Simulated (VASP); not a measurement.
# AlGaAs2 (P-4m2) in VASP: further runs

AlGaAs2 is run at these levels: PBE; tasks: single point.

All numbers are computed with VASP 6.6.1; they aren't measurements. Logs are shortened: lines on timing, memory, paths and dates and some standing lists are left out, and cuts for length are marked.

## (1) The cell of the first run

The structure is tetragonal, space group P-4m2 (No. 115). The conventional cell has a = 3.979 Å, b = 3.979 Å, c = 5.605 Å, α = 90.00°, β = 90.00°, γ = 90.00°. Within 3.2 Å of Al (site symmetry -4m2) lie 4 As at 2.43 Å. Within 3.2 Å of As (site symmetry 2mm) lie 2 Al at 2.43 Å and 2 Ga at 2.44 Å. Within 3.2 Å of Ga (site symmetry -4m2) lie 4 As at 2.44 Å.

## (2) Single point, PBE (volume changed by -6%)

INCAR reads:

```
ALGO = Normal ; EDIFF = 1E-6
ENCUT = 520 ; GGA = PE
ISIF = 2 ; ISMEAR = 0
LASPH = T ; LCHARG = T
LELF = T ; LREAL = F
LVHAR = T ; LWAVE = F
NBANDS = 21 ; NELM = 60
PREC = Accurate ; SIGMA = 0.01
```

KPOINTS reads:

```
k-points
0
Gamma
  6 6 4
```

POSCAR reads:

```
AlGaAs2
1.0
    3.9788582431      0.0000000000      0.0000000000
    0.0000000000      3.9788582431      0.0000000000
    0.0000000000      0.0000000000      5.6054963266
Al As Ga
1 2 1
Direct
    0.0000000000      0.0000000000      0.0000000000
    0.0000000000      0.5000000000      0.2483757772
    0.5000000000      0.0000000000      0.7516242228
    0.5000000000      0.5000000000      0.5000000000
```

Potentials or basis: VASP PAW PBE potentials, release 64 (Al, As, Ga_d).

Launch:

```bash
$ cat potpaw_PBE.64/Al/POTCAR potpaw_PBE.64/As/POTCAR potpaw_PBE.64/Ga_d/POTCAR > POTCAR
$ mpirun -np 1 vasp_std > vasp.out
```

OUTCAR:

```text
EDIFF = 1E-6
   ENCUT = 520
   GGA = PE
   ISIF = 2
   ISMEAR = 0
   LASPH = T
   LREAL = F
   NELM = 60
   PREC = Accurate

 ion  position               nearest neighbor table
   1  0.000  0.000  0.000-   2 2.43   3 2.43   2 2.43   3 2.43
   2  0.000  0.500  0.248-   1 2.43   1 2.43   4 2.44   4 2.44
   3  0.500  0.000  0.752-   1 2.43   1 2.43   4 2.44   4 2.44
   4  0.500  0.500  0.500-   2 2.44   3 2.44   3 2.44   2 2.44

  LATTYP: Found a simple tetragonal cell.
 ALAT       =     3.9788582431
 C/A-ratio  =     1.4088203158

  Lattice vectors:

 A1 = (   3.9788582431,   0.0000000000,   0.0000000000)
 A2 = (   0.0000000000,   3.9788582431,   0.0000000000)
 A3 = (   0.0000000000,   0.0000000000,   5.6054963266)

Analysis of symmetry for initial positions (statically):
=====================================================================
 Subroutine PRICEL returns:
 Original cell was already a primitive cell.

 Routine SETGRP: Setting up the symmetry group for a
 simple tetragonal supercell.

 Subroutine GETGRP returns: Found  8 space group operations
 (whereof  8 operations were pure point group operations)
 out of a pool of 16 trial point group operations.

The static configuration has the point symmetry D_2d.

Analysis of symmetry for dynamics (positions and initial velocities):
=====================================================================
 Subroutine PRICEL returns:
 Original cell was already a primitive cell.

 Routine SETGRP: Setting up the symmetry group for a
 simple tetragonal supercell.

 Subroutine GETGRP returns: Found  8 space group operations
 (whereof  8 operations were pure point group operations)
 out of a pool of 16 trial point group operations.

The dynamic configuration has the point symmetry D_2d.

 Subroutine INISYM returns: Found  8 space group operations
 (whereof  8 operations are pure point group operations),
 and found     1 'primitive' translations

----------------------------------------------------------------------------------------

                                     Primitive cell

  volume of cell :      88.7424

  direct lattice vectors                    reciprocal lattice vectors
[... 80 lines left out ...]
   NGXF,Y,Z  is equivalent  to a cutoff of  25.07, 25.07, 24.91 a.u.
 SYSTEM =  unknown system
   PREC   = accura    normal or accurate (medium, high low for compatibility)
   ISTART =      0    job   : 0-new  1-cont  2-samecut
   ICHARG =      2    charge: 1-file 2-atom 10-const
   ISPIN  =      1    spin polarized calculation?
   LNONCOLLINEAR =      F non collinear calculations
   LSORBIT =      F    spin-orbit coupling
   LASPH  =      T    aspherical Exc in radial PAW
   ENCUT  =  520.0 eV  38.22 Ry    6.18 a.u.   7.40  7.40 10.42*2*pi/ulx,y,z
   NELM   =     60;   NELMIN=  2; NELMDL= -5     # of ELM steps
   EDIFF  = 0.1E-05   stopping-criterion for ELM
   LREAL  =      F    real-space projection
   EDIFFG = 0.1E-04   stopping-criterion for IOM
   NSW    =      0    number of steps for IOM
   IBRION =     -1    ionic relax: 0-MD 1-quasi-New 2-CG
   NFREE  =      0    steps in history (QN), initial steepest desc. (CG)
   ISIF   =      2    stress and relaxation
   ISYM   =      2    0-nonsym 1-usesym 2-fastsym
   POTIM  = 0.5000    time-step for ionic-motion
   TEBEG  =    0.0;   TEEND  =   0.0 temperature during run
   PSTRESS=    0.0 pullay stress
   NELECT =      26.0000    total number of electrons
   NUPDOWN=      -1.0000    fix difference up-down
   EMIN   =  10.00;   EMAX   =-10.00  energy-range for DOS
   EFERMI =   0.00;   METHOD = LEGACY
   ISMEAR =     0;   SIGMA  =   0.01  broadening in eV -4-tet -1-fermi 0-gaus
   EFERMI_NEDOS =   21; number of points for ismear=-14 and -15
   IALGO  =     38    algorithm
   IMIX   =      4    mixing-type and parameters
     AMIX     =   0.40;   BMIX     =  1.00
     AMIX_MAG =   1.60;   BMIX_MAG =  1.00
  volume/ion in A,a.u.               =      22.19       149.72
  Fermi-wavevector in a.u.,A,eV,Ry     =   1.087316  2.054729 16.085558  1.182255
  Thomas-Fermi vector in A             =   2.223472
   LORBIT       =      0    0 simple, 1 ext, 2 COOP (PROOUT), +10 PAW based schemes
   GGA     = PE    functional components
   LHFCALC =     F    Hartree Fock is set to
   AEXX    =    0.0000 exact exchange contribution
   IVDW    =     0    specifies the selected vdW correction
   LEPSILON=     F    determine dielectric tensor
   LRPA    =     F    only Hartree local field effects (RPA)
 non-spin polarized calculation
 Gauss-broadening in eV      SIGMA  =   0.01
  energy-cutoff  :      520.00
  volume of cell :       88.74
 maximum number of plane-waves:      2429
 NGX is ok and might be reduce to    30
   NGX = 15   NGY = 15   NGZ = 21

 number of electron      25.9999994 magnetization

 Free energy of the ion-electron system (eV)
  ---------------------------------------------------
  ext. energy  EPLUGINS =         0.00000000
  ---------------------------------------------------
  free energy    TOTEN  =       -17.55523236 eV

  energy without entropy =      -17.55523236  energy(sigma->0) =      -17.55523236

 E-fermi :   4.1407     XC(G=0):  -9.3980

 val. band max:        4.0800573427   @ k =   0.0000   0.0000   0.0000
 cond. band min:       5.2396161750   @ k =   0.5000   0.0000   0.5000
 fundamental gap:      1.1595588323
 Fermi energy:         4.1406653673

 k-point     1 :       0.0000    0.0000    0.0000
  band No.  band energies     occupation
      1     -10.6064      2.00000
      2     -10.5258      2.00000
      3     -10.5258      2.00000
      4     -10.4835      2.00000
      5     -10.4604      2.00000
      6      -8.3380      2.00000
[... 565 lines left out ...]
     20      11.7913      0.00000
     21      11.9385      0.00000

 [... further k-points ...]
[... 5 lines left out ...]
  --------------------------------------------------------------------------------------
  -------------------------------------------------------------------------------------
  Total        2.6467342      2.6467342      2.6272243      0.0000000      0.0000000      0.0000000
  in kB       47.7848150     47.7848150     47.4325780      0.0000000      0.0000000      0.0000000
  external PRESSURE =      47.6674026 kB  Pullay stress =       0.0000000 kB

 VOLUME and BASIS-vectors are now :
 -----------------------------------------------------------------------------
  energy-cutoff  :      520.00
  volume of cell :       88.74
      direct lattice vectors                 reciprocal lattice vectors
     3.978858243  0.000000000  0.000000000     0.251328381  0.000000000  0.000000000
     0.000000000  3.978858243  0.000000000     0.000000000  0.251328381  0.000000000
     0.000000000  0.000000000  5.605496327     0.000000000  0.000000000  0.178396335

 POSITION                                       TOTAL-FORCE (eV/Angst)
 -----------------------------------------------------------------------------------
      0.00000      0.00000      0.00000         0.000000      0.000000      0.000000
      0.00000      1.98943      1.39227         0.000000      0.000000      0.014635
      1.98943      0.00000      4.21323        -0.000000      0.000000     -0.014635
      1.98943      1.98943      2.80275        -0.000000     -0.000000      0.000000
 -----------------------------------------------------------------------------------
    total drift:                                0.000000      0.000000      0.000000

  FREE ENERGIE OF THE ION-ELECTRON SYSTEM (eV)
  ---------------------------------------------------
  free  energy   TOTEN  =       -17.5552323634 eV

  energy  without entropy=      -17.5552323634  energy(sigma->0) =      -17.55523236
```

stdout:

```text
POSCAR found type information on POSCAR AlAsGa
 POSCAR found :  3 types and       4 ions
 scaLAPACK will be used
 LDA part: xc-table for (Slater+PW92), standard interpolation
 POSCAR, INCAR and KPOINTS ok, starting setup
 FFT: planning ... GRIDC
 FFT: planning ... GRID_SOFT
 FFT: planning ... GRID
 WAVECAR not read
 entering main loop
```

Run time: 28 s. Hardware: 1 thread of AMD EPYC 9R45 (Zen 5), shared host; peak memory 0.19 GiB.

Results:

* Free energy: -17.5552 eV
* Pressure: 4.8 GPa
* Largest force: 0.015 eV/Å
* Band gap on the k mesh: 1.16 eV, indirect (least direct gap 1.24 eV)

Forces on the atoms (eV/Å):
```
Al   0.000  0.000  0.000
As   0.000  0.000  0.015
As   0.000  0.000 -0.015
Ga   0.000  0.000  0.000
```

Levels at points of the mesh, in eV from the valence-band top:
| k point | band 10 | band 11 | band 12 | band 13 | band 14 | band 15 | band 16 | band 17 |
| --- | --- | --- | --- | --- | --- | --- | --- | --- |
| (0.00, 0.00, 0.00) | -2.49 | -0.04 | 0.00 | 0.00 | 1.24 | 1.48 | 2.19 | 4.03 |
| (0.50, 0.00, 0.00) | -3.18 | -3.17 | -1.13 | -1.06 | 3.00 | 3.20 | 5.71 | 5.76 |
| (0.50, 0.50, 0.00) | -2.47 | -2.46 | -2.46 | -2.46 | 1.42 | 1.42 | 1.47 | 2.49 |
| (0.00, 0.00, 0.50) | -1.66 | -1.66 | -1.45 | -1.45 | 2.03 | 2.45 | 3.59 | 3.62 |
| (0.50, 0.00, 0.50) | -1.07 | -1.03 | -0.95 | -0.94 | 1.16 | 2.15 | 4.49 | 4.50 |
| (0.50, 0.50, 0.50) | -3.53 | -3.34 | -3.15 | -3.15 | 4.52 | 4.52 | 4.95 | 5.59 |

Caveat: the cell differs from its parent crystal (volume changed by -6%). A k mesh can miss the band edges.

## (3) Single point, PBE

This run uses another cell than the first one, of 22.83 Å³/atom, 1.029 times its volume.

INCAR reads:

```
PREC = Accurate ; ENCUT = 520
EDIFF = 1E-6 ; ISMEAR = 0
SIGMA = 0.01 ; LREAL = False
LASPH = True ; NELM = 100
ALGO = Normal ; ISIF = 2
LWAVE = False ; LCHARG = False
GGA = PE ; NBANDS = 21
```

KPOINTS reads:

```
Automatic mesh
0
Gamma
  6 6 4
```

POSCAR reads:

```
AlGaAs2
1.0
    4.0155116268      0.0000000000      0.0000000000
    0.0000000000      4.0155116268      0.0000000000
    0.0000000000      0.0000000000      5.6623033967
Al As Ga
1 2 1
Direct
    0.0000000000      0.0000000000      0.0000000000
    0.0000000000      0.5000000000      0.2492713590
    0.5000000000      0.0000000000      0.7507286410
    0.5000000000      0.5000000000      0.5000000000
```

Potentials or basis: VASP PAW PBE potentials, release 64 (Al, As, Ga_d).

Launch:

```bash
$ cat potpaw_PBE.64/Al/POTCAR potpaw_PBE.64/As/POTCAR potpaw_PBE.64/Ga_d/POTCAR > POTCAR
$ mpirun -np 1 vasp_std > vasp.out
```

OUTCAR:

```text
PREC = Accurate
   ENCUT = 520
   EDIFF = 1E-6
   ISMEAR = 0
   LREAL = False
   LASPH = True
   NELM = 100
   ISIF = 2
   GGA = PE

 ion  position               nearest neighbor table
   1  0.000  0.000  0.000-   2 2.45   3 2.45   2 2.45   3 2.45
   2  0.000  0.500  0.249-   1 2.45   1 2.45   4 2.46   4 2.46
   3  0.500  0.000  0.751-   1 2.45   1 2.45   4 2.46   4 2.46
   4  0.500  0.500  0.500-   2 2.46   3 2.46   3 2.46   2 2.46

  LATTYP: Found a simple tetragonal cell.
 ALAT       =     4.0155116268
 C/A-ratio  =     1.4101075835

  Lattice vectors:

 A1 = (   4.0155116268,   0.0000000000,   0.0000000000)
 A2 = (   0.0000000000,   4.0155116268,   0.0000000000)
 A3 = (   0.0000000000,   0.0000000000,   5.6623033967)

Analysis of symmetry for initial positions (statically):
=====================================================================
 Subroutine PRICEL returns:
 Original cell was already a primitive cell.

 Routine SETGRP: Setting up the symmetry group for a
 simple tetragonal supercell.

 Subroutine GETGRP returns: Found  8 space group operations
 (whereof  8 operations were pure point group operations)
 out of a pool of 16 trial point group operations.

The static configuration has the point symmetry D_2d.

Analysis of symmetry for dynamics (positions and initial velocities):
=====================================================================
 Subroutine PRICEL returns:
 Original cell was already a primitive cell.

 Routine SETGRP: Setting up the symmetry group for a
 simple tetragonal supercell.

 Subroutine GETGRP returns: Found  8 space group operations
 (whereof  8 operations were pure point group operations)
 out of a pool of 16 trial point group operations.
[... 119 lines left out ...]
   EFERMI =   0.00;   METHOD = LEGACY
   ISMEAR =     0;   SIGMA  =   0.01  broadening in eV -4-tet -1-fermi 0-gaus
   EFERMI_NEDOS =   21; number of points for ismear=-14 and -15
   IALGO  =     38    algorithm
   IMIX   =      4    mixing-type and parameters
     AMIX     =   0.40;   BMIX     =  1.00
     AMIX_MAG =   1.60;   BMIX_MAG =  1.00
  volume/ion in A,a.u.               =      22.83       154.03
  Fermi-wavevector in a.u.,A,eV,Ry     =   1.077063  2.035353 15.783629  1.160064
  Thomas-Fermi vector in A             =   2.212964
   LORBIT       =      0    0 simple, 1 ext, 2 COOP (PROOUT), +10 PAW based schemes
   GGA     = PE    functional components
   LHFCALC =     F    Hartree Fock is set to
   AEXX    =    0.0000 exact exchange contribution
   IVDW    =     0    specifies the selected vdW correction
   LEPSILON=     F    determine dielectric tensor
   LRPA    =     F    only Hartree local field effects (RPA)
 non-spin polarized calculation
 Gauss-broadening in eV      SIGMA  =   0.01
  energy-cutoff  :      520.00
  volume of cell :       91.30
 maximum number of plane-waves:      2486
 NGX is ok and might be reduce to    30
   NGX = 15   NGY = 15   NGZ = 21

 number of electron      26.0000009 magnetization

 Free energy of the ion-electron system (eV)
  ---------------------------------------------------
  ext. energy  EPLUGINS =         0.00000000
  ---------------------------------------------------
  free energy    TOTEN  =       -17.61273513 eV

  energy without entropy =      -17.61273513  energy(sigma->0) =      -17.61273513

 E-fermi :   3.9461     XC(G=0):  -9.2784

 val. band max:        3.8276252139   @ k =   0.0000   0.0000   0.0000
 cond. band min:       4.9019311713   @ k =   0.0000   0.0000   0.0000
 fundamental gap:      1.0743059574
 Fermi energy:         3.9461123450

 k-point     1 :       0.0000    0.0000    0.0000
  band No.  band energies     occupation
      1     -10.8193      2.00000
      2     -10.7458      2.00000
      3     -10.7458      2.00000
      4     -10.7061      2.00000
      5     -10.6848      2.00000
      6      -8.4115      2.00000
[... 565 lines left out ...]
     20      11.5081      0.00000
     21      11.6337      0.00000

 [... further k-points ...]

------------------------ aborting loop because EDIFF is reached ----------------------------------------

  FORCE on cell =-STRESS in cart. coord.  units (eV):
  Direction    XX          YY          ZZ          XY          YZ          ZX
  --------------------------------------------------------------------------------------
  -------------------------------------------------------------------------------------
  Total        1.4295521      1.4295521      1.4023556      0.0000000      0.0000000      0.0000000
  in kB       25.0862443     25.0862443     24.6089919      0.0000000      0.0000000      0.0000000
  external PRESSURE =      24.9271602 kB  Pullay stress =       0.0000000 kB

 VOLUME and BASIS-vectors are now :
 -----------------------------------------------------------------------------
  energy-cutoff  :      520.00
  volume of cell :       91.30
      direct lattice vectors                 reciprocal lattice vectors
     4.015511627  0.000000000  0.000000000     0.249034268  0.000000000  0.000000000
     0.000000000  4.015511627  0.000000000     0.000000000  0.249034268  0.000000000
     0.000000000  0.000000000  5.662303397     0.000000000  0.000000000  0.176606573

 POSITION                                       TOTAL-FORCE (eV/Angst)
 -----------------------------------------------------------------------------------
      0.00000      0.00000      0.00000        -0.000000      0.000000     -0.000000
      0.00000      2.00776      1.41145         0.000000      0.000000     -0.057429
      2.00776      0.00000      4.25085         0.000000      0.000000      0.057429
      2.00776      2.00776      2.83115         0.000000     -0.000000     -0.000000
 -----------------------------------------------------------------------------------
    total drift:                                0.000000      0.000000      0.000000

  FREE ENERGIE OF THE ION-ELECTRON SYSTEM (eV)
  ---------------------------------------------------
  free  energy   TOTEN  =       -17.6127351298 eV

  energy  without entropy=      -17.6127351298  energy(sigma->0) =      -17.61273513
```

OSZICAR:

```text
N       E                     dE             d eps       ncg     rms          rms(c)
DAV:   1     0.153883501310E+03    0.15388E+03   -0.11194E+04  1290   0.135E+03
DAV:   2    -0.926751089918E+00   -0.15481E+03   -0.14772E+03  1434   0.343E+02
DAV:   3    -0.174779351672E+02   -0.16551E+02   -0.16280E+02  1485   0.877E+01
DAV:   4    -0.179884435548E+02   -0.51051E+00   -0.50968E+00  1543   0.166E+01
DAV:   5    -0.180018433029E+02   -0.13400E-01   -0.13397E-01  1578   0.247E+00    0.431E+00
DAV:   6    -0.176608493439E+02    0.34099E+00   -0.50858E-01  1992   0.912E+00    0.259E+00
DAV:   7    -0.176102484630E+02    0.50601E-01   -0.25501E-01  1466   0.251E+00    0.783E-01
DAV:   8    -0.176115188197E+02   -0.12704E-02   -0.22430E-02  1488   0.160E+00    0.203E-01
DAV:   9    -0.176125042992E+02   -0.98548E-03   -0.25883E-03  1451   0.513E-01    0.867E-02
DAV:  10    -0.176126063288E+02   -0.10203E-03   -0.21180E-04  1895   0.117E-01    0.438E-02
DAV:  11    -0.176127321322E+02   -0.12580E-03   -0.16385E-04  1355   0.775E-02    0.580E-03
DAV:  12    -0.176127342017E+02   -0.20695E-05   -0.46236E-06  1722   0.167E-02    0.393E-03
DAV:  13    -0.176127351298E+02   -0.92816E-06   -0.24681E-06  1308   0.918E-03
   1 F= -.17612735E+02 E0= -.17612735E+02  d E =-.836798E-65
```

It took 27 s on 1 thread of AMD EPYC 9R45 (Zen 5), shared host; peak memory 0.19 GiB.

Results:

| Item | Value |
| --- | --- |
| Free energy | -17.6127 eV |
| Pressure | 2.5 GPa |
| Largest force | 0.057 eV/Å |
| Band gap on the k mesh | 1.07 eV, direct |

Forces on the atoms (eV/Å):
```
Al   0.000  0.000  0.000
As   0.000  0.000 -0.057
As   0.000  0.000  0.057
Ga   0.000  0.000  0.000
```

Levels at points of the mesh, in eV from the valence-band top:
| k point | band 11 | band 12 | band 13 | band 14 | band 15 | band 16 |
| --- | --- | --- | --- | --- | --- | --- |
| (0.00, 0.00, 0.00) | -0.03 | 0.00 | 0.00 | 1.07 | 1.52 | 2.14 |
| (0.50, 0.00, 0.00) | -3.07 | -1.08 | -1.03 | 2.92 | 3.17 | 5.61 |
| (0.50, 0.50, 0.00) | -2.39 | -2.39 | -2.38 | 1.47 | 1.47 | 1.51 |
| (0.00, 0.00, 0.50) | -1.60 | -1.40 | -1.40 | 2.04 | 2.46 | 3.50 |
| (0.50, 0.00, 0.50) | -1.00 | -0.92 | -0.91 | 1.08 | 2.04 | 4.50 |
| (0.50, 0.50, 0.50) | -3.23 | -3.04 | -3.04 | 4.50 | 4.50 | 4.81 |

A k mesh can miss the band edges.

(Continued in part 2 of 2.)
